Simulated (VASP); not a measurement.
# Bi (P6_3/mmc) in VASP: single point with PBE+D3(BJ)

Aim: the single point of Bi with PBE+D3(BJ).

All numbers are computed with VASP 6.6.1; they aren't measurements. Logs are shortened: lines on timing, memory, paths and dates and some standing lists are left out, and cuts for length are marked.

### 1 The cell of the first run

Symmetry: P6_3/mmc, No. 194, hexagonal system. Conventional cell: a = 3.470 Å, b = 3.470 Å, c = 11.572 Å, α = 90.00°, β = 90.00°, γ = 120.00°. Bi (site symmetry -3m) has 12 Bi at 3.47 to 3.52 Å within 4.6 Å. Bi (site symmetry -6m2) has 12 Bi at 3.47 to 3.52 Å within 4.6 Å.

### 2 Single point, PBE+D3(BJ)

File INCAR:

```
PREC = Accurate
ENCUT = 520
EDIFF = 1E-6
ISMEAR = 0
SIGMA = 0.1
LREAL = False
LASPH = True
NELM = 60
ALGO = Normal
ISIF = 2
LWAVE = False
LCHARG = False
GGA = PE
IVDW = 12
NBANDS = 38
```

File KPOINTS:

```
Automatic mesh
0
Gamma
  12 12 4
```

File POSCAR:

```
Bi
1.0
    3.4701184364      0.0000000000      0.0000000000
   -1.7350592182      3.0052107200      0.0000000000
    0.0000000000      0.0000000000     11.5719500486
Bi
4
Direct
    0.0000000000      0.0000000000      0.0000000000
    0.3333333333      0.6666666667      0.2500000000
    0.0000000000      0.0000000000      0.5000000000
    0.6666666667      0.3333333333      0.7500000000
```

Potentials or basis: VASP PAW PBE potentials, release 64 (Bi_d).

Launch:

```sh
cat potpaw_PBE.64/Bi_d/POTCAR > POTCAR
mpirun -np 1 vasp_std > vasp.out
```

OUTCAR:

```text
PREC = Accurate
   ENCUT = 520
   EDIFF = 1E-6
   ISMEAR = 0
   LREAL = False
   LASPH = True
   NELM = 60
   ISIF = 2
   GGA = PE
   IVDW = 12
 IVDW          = 12

 ion  position               nearest neighbor table
   1  0.000  0.000  0.000-   2 3.52   4 3.52   2 3.52   4 3.52   4 3.52   2 3.52
   2  0.333  0.667  0.250-   1 3.52   3 3.52   1 3.52   3 3.52   1 3.52   3 3.52
   3  0.000  0.000  0.500-   2 3.52   4 3.52   2 3.52   4 3.52   4 3.52   2 3.52
   4  0.667  0.333  0.750-   1 3.52   3 3.52   1 3.52   3 3.52   1 3.52   3 3.52

  LATTYP: Found a hexagonal cell.
 ALAT       =     3.4701184364
 C/A-ratio  =     3.3347421019

  Lattice vectors:

 A1 = (   3.4701184364,   0.0000000000,   0.0000000000)
 A2 = (  -1.7350592182,   3.0052107200,   0.0000000000)
 A3 = (   0.0000000000,   0.0000000000,  11.5719500486)

Analysis of symmetry for initial positions (statically):
=====================================================================
 Subroutine PRICEL returns:
 Original cell was already a primitive cell.

 Routine SETGRP: Setting up the symmetry group for a
 hexagonal supercell.

 Subroutine GETGRP returns: Found 24 space group operations
 (whereof 12 operations were pure point group operations)
 out of a pool of 24 trial point group operations.

The static configuration has the point symmetry D_3d.
 The point group associated with its full space group is D_6h.

Analysis of symmetry for dynamics (positions and initial velocities):
=====================================================================
 Subroutine PRICEL returns:
 Original cell was already a primitive cell.

 Routine SETGRP: Setting up the symmetry group for a
 hexagonal supercell.

 Subroutine GETGRP returns: Found 24 space group operations
 (whereof 12 operations were pure point group operations)
 out of a pool of 24 trial point group operations.

The dynamic configuration has the point symmetry D_3d.
 The point group associated with its full space group is D_6h.

 Subroutine INISYM returns: Found 24 space group operations
 (whereof 12 operations are pure point group operations),
 and found     1 'primitive' translations

----------------------------------------------------------------------------------------

                                     Primitive cell

  volume of cell :     120.6774

  direct lattice vectors                    reciprocal lattice vectors
     3.470118436  0.000000000  0.000000000     0.288174602  0.166377684  0.000000000
    -1.735059218  3.005210720  0.000000000     0.000000000  0.332755368  0.000000000
     0.000000000  0.000000000 11.571950049     0.000000000  0.000000000  0.086415859

  length of vectors
     3.470118436  3.470118436 11.571950049     0.332755368  0.332755368  0.086415859

  position of ions in fractional coordinates (direct lattice)
     0.000000000  0.000000000  0.000000000
     0.333333333  0.666666667  0.250000000
     0.000000000  0.000000000  0.500000000
     0.666666667  0.333333333  0.750000000

  ion indices of the primitive-cell ions
   primitive index   ion index
                 1           1
                 2           2
                 3           3
                 4           4

----------------------------------------------------------------------------------------

 KPOINTS: Automatic mesh

Automatic generation of k-mesh.
 Grid dimensions read from file:
 generate k-points for:   12   12    4

 Generating k-lattice:

  Cartesian coordinates                     Fractional coordinates (reciprocal lattice)
     0.024014550  0.013864807  0.000000000     0.083333333 -0.000000000  0.000000000
     0.000000000  0.027729614  0.000000000     0.000000000  0.083333333  0.000000000
     0.000000000  0.000000000  0.021603965     0.000000000  0.000000000  0.250000000

  Length of vectors
     0.027729614  0.027729614  0.021603965

  Shift w.r.t. Gamma in fractional coordinates (k-lattice)
     0.000000000  0.000000000  0.000000000

 Subroutine IBZKPT returns following result:
 ===========================================

 Found     57 irreducible k-points:

 Following reciprocal coordinates:
            Coordinates               Weight
  0.000000  0.000000  0.000000      1.000000
  0.083333 -0.000000  0.000000      6.000000
  0.166667  0.000000  0.000000      6.000000
  0.250000  0.000000  0.000000      6.000000
  0.333333  0.000000  0.000000      6.000000
  0.416667  0.000000  0.000000      6.000000
[... 16 lines left out ...]
  0.250000  0.000000  0.250000     12.000000
  0.333333  0.000000  0.250000     12.000000
 [... further k-points ...]
   k-points           NKPTS =     57   k-points in BZ     NKDIM =     57   number of bands    NBANDS=     38
   number of dos      NEDOS =    301   number of ions     NIONS =      4
   total plane-waves  NPLWV =  70560
   dimension x,y,z NGX =    28 NGY =   28 NGZ =   90
   dimension x,y,z NGXF=    56 NGYF=   56 NGZF=  180
   ions per type =               4
   NGX,Y,Z   is equivalent  to a cutoff of  13.41, 13.41, 12.93 a.u.
   NGXF,Y,Z  is equivalent  to a cutoff of  26.83, 26.83, 25.86 a.u.
 SYSTEM =  unknown system
   PREC   = accura    normal or accurate (medium, high low for compatibility)
   ISTART =      0    job   : 0-new  1-cont  2-samecut
   ICHARG =      2    charge: 1-file 2-atom 10-const
   ISPIN  =      1    spin polarized calculation?
   LNONCOLLINEAR =      F non collinear calculations
   LSORBIT =      F    spin-orbit coupling
   LASPH  =      T    aspherical Exc in radial PAW
   ENCUT  =  520.0 eV  38.22 Ry    6.18 a.u.   6.45  6.45 21.52*2*pi/ulx,y,z
   NELM   =     60;   NELMIN=  2; NELMDL= -5     # of ELM steps
   EDIFF  = 0.1E-05   stopping-criterion for ELM
   LREAL  =      F    real-space projection
   EDIFFG = 0.1E-04   stopping-criterion for IOM
   NSW    =      0    number of steps for IOM
   IBRION =     -1    ionic relax: 0-MD 1-quasi-New 2-CG
   NFREE  =      0    steps in history (QN), initial steepest desc. (CG)
   ISIF   =      2    stress and relaxation
   ISYM   =      2    0-nonsym 1-usesym 2-fastsym
   POTIM  = 0.5000    time-step for ionic-motion
   TEBEG  =    0.0;   TEEND  =   0.0 temperature during run
   PSTRESS=    0.0 pullay stress
   NELECT =      60.0000    total number of electrons
   NUPDOWN=      -1.0000    fix difference up-down
   EMIN   =  10.00;   EMAX   =-10.00  energy-range for DOS
   EFERMI =   0.00;   METHOD = LEGACY
   ISMEAR =     0;   SIGMA  =   0.10  broadening in eV -4-tet -1-fermi 0-gaus
   EFERMI_NEDOS =   21; number of points for ismear=-14 and -15
   IALGO  =     38    algorithm
   IMIX   =      4    mixing-type and parameters
     AMIX     =   0.40;   BMIX     =  1.00
     AMIX_MAG =   1.60;   BMIX_MAG =  1.00
  volume/ion in A,a.u.               =      30.17       203.59
  Fermi-wavevector in a.u.,A,eV,Ry     =   1.296930  2.450843 22.885385  1.682028
  Thomas-Fermi vector in A             =   2.428355
   LORBIT       =      0    0 simple, 1 ext, 2 COOP (PROOUT), +10 PAW based schemes
   GGA     = PE    functional components
   LHFCALC =     F    Hartree Fock is set to
   AEXX    =    0.0000 exact exchange contribution
   IVDW    =    12    specifies the selected vdW correction
   LEPSILON=     F    determine dielectric tensor
   LRPA    =     F    only Hartree local field effects (RPA)
 non-spin polarized calculation
 Gauss-broadening in eV      SIGMA  =   0.10
  energy-cutoff  :      520.00
  volume of cell :      120.68
 maximum number of plane-waves:      3286
 NGX is ok and might be reduce to    28
   NGX = 13   NGY = 13   NGZ = 43

 number of electron      59.9999997 magnetization

 Free energy of the ion-electron system (eV)
  ---------------------------------------------------
  ext. energy  EPLUGINS =         0.00000000
  ---------------------------------------------------
  free energy    TOTEN  =       -14.89547247 eV

  energy without entropy =      -14.88551250  energy(sigma->0) =      -14.89049249

 E-fermi :   8.3940     XC(G=0): -10.4434

 val. band max:        8.3906032421   @ k =   0.4167   0.0833   0.2500
 cond. band min:       8.4052668990   @ k =   0.1667   0.0833   0.2500
 fundamental gap:      0.0146636569
 Fermi energy:         8.3940135686

 k-point     1 :       0.0000    0.0000    0.0000
  band No.  band energies     occupation
      1     -14.7331      2.00000
      2     -14.7317      2.00000
      3     -14.7317      2.00000
      4     -14.7258      2.00000
      5     -14.7253      2.00000
      6     -14.7244      2.00000
[... 30 lines left out ...]
     37      15.8912      0.00000
     38      16.2137      0.00000

 k-point     2 :       0.0833   -0.0000    0.0000
  band No.  band energies     occupation
      1     -14.7350      2.00000
      2     -14.7340      2.00000
      3     -14.7281      2.00000
      4     -14.7263      2.00000
      5     -14.7227      2.00000
      6     -14.7211      2.00000
[... 30 lines left out ...]
     37      16.1303      0.00000
     38      16.5541      0.00000

 k-point     3 :       0.1667    0.0000    0.0000
  band No.  band energies     occupation
      1     -14.7517      2.00000
      2     -14.7428      2.00000
      3     -14.7348      2.00000
      4     -14.7180      2.00000
      5     -14.7125      2.00000
      6     -14.7113      2.00000
[... 30 lines left out ...]
     37      15.1103      0.00000
     38      15.7395      0.00000

 k-point     4 :       0.2500    0.0000    0.0000
  band No.  band energies     occupation
      1     -14.7717      2.00000
      2     -14.7551      2.00000
      3     -14.7453      2.00000
      4     -14.7195      2.00000
      5     -14.7135      2.00000
      6     -14.7096      2.00000
[... 30 lines left out ...]
     37      14.2824      0.00000
     38      14.9042      0.00000
[... 703 lines left out ...]
      4     -14.7177      2.00000
      5     -14.7137      2.00000
      6     -14.7098      2.00000
[... 30 lines left out ...]
     37      15.1377      0.00000
     38      15.3889      0.00000

 k-point    23 :       0.2500    0.0000    0.2500
  band No.  band energies     occupation
      1     -14.7706      2.00000
      2     -14.7605      2.00000
      3     -14.7389      2.00000
      4     -14.7220      2.00000
      5     -14.7122      2.00000
      6     -14.7033      2.00000
[... 30 lines left out ...]
     37      14.3442      0.00000
     38      14.5240      0.00000

 k-point    24 :       0.3333    0.0000    0.2500
  band No.  band energies     occupation
      1     -14.7883      2.00000
      2     -14.7741      2.00000
      3     -14.7472      2.00000
      4     -14.7291      2.00000
      5     -14.7269      2.00000
      6     -14.7137      2.00000
[... 30 lines left out ...]
     37      13.7819      0.00000
     38      13.8721      0.00000

 [... further k-points ...]

------------------------ aborting loop because EDIFF is reached ----------------------------------------

 Edisp (eV)   -2.08956

 E8    (eV) :    -1.0268

  FORCE on cell =-STRESS in cart. coord.  units (eV):
  Direction    XX          YY          ZZ          XY          YZ          ZX
  --------------------------------------------------------------------------------------
  -------------------------------------------------------------------------------------
  Total      -0.05875    -0.05875    -0.08458    -0.00000     0.00000     0.00000
  in kB      -0.77994    -0.77994    -1.12292    -0.00000     0.00000     0.00000
  external pressure =       -0.89 kB  Pullay stress =        0.00 kB

 VOLUME and BASIS-vectors are now :
 -----------------------------------------------------------------------------
  energy-cutoff  :      520.00
  volume of cell :      120.68
      direct lattice vectors                 reciprocal lattice vectors
     3.470118436  0.000000000  0.000000000     0.288174602  0.166377684  0.000000000
    -1.735059218  3.005210720  0.000000000     0.000000000  0.332755368  0.000000000
     0.000000000  0.000000000 11.571950049     0.000000000  0.000000000  0.086415859

 POSITION                                       TOTAL-FORCE (eV/Angst)
 -----------------------------------------------------------------------------------
      0.00000      0.00000      0.00000         0.000000      0.000000     -0.000000
     -0.00000      2.00347      2.89299        -0.000000     -0.000000      0.000000
      0.00000      0.00000      5.78598         0.000000      0.000000     -0.000000
      1.73506      1.00174      8.67896         0.000000      0.000000      0.000000
 -----------------------------------------------------------------------------------
    total drift:                                0.000000     -0.000000      0.000000

  FREE ENERGIE OF THE ION-ELECTRON SYSTEM (eV)
  ---------------------------------------------------
  free  energy   TOTEN  =       -16.9850349282 eV

  energy  without entropy=      -16.9750749572  energy(sigma->0) =      -16.98005494
```

Run time: 2 min. Hardware: 1 thread of AMD EPYC 9R45 (Zen 5), shared host; peak memory 0.33 GiB.

Results:

```yaml
Free_energy: -16.9850 eV
Pressure: -0.1 GPa
Band_gap_on_the_k_mesh: zero (band 30 reaches 12.81 eV, above the bottom of band 31 at 6.08 eV)
Dispersion_energy_per_atom: -0.522 eV
```

Levels at points of the mesh, in eV from the Fermi level:
```tsv
k point	band 27	band 28	band 29	band 30	band 31	band 32	band 33	band 34
(0.00, 0.00, 0.00)	-1.28	3.71	3.71	4.41	4.41	4.43	4.43	4.90
(0.50, 0.00, 0.00)	-4.01	-3.57	-1.56	-0.80	0.51	1.52	1.69	1.70
(0.00, 0.00, 0.50)	2.29	2.29	3.91	3.91	3.91	3.91	5.00	5.00
(0.50, 0.00, 0.50)	-4.26	-4.26	-0.45	-0.45	0.83	0.83	1.10	1.10
```

Caveat: spin-orbit coupling is left out, which moves the levels of the heavy elements; pairwise dispersion overbinds metals, which lowers pressure and volume.
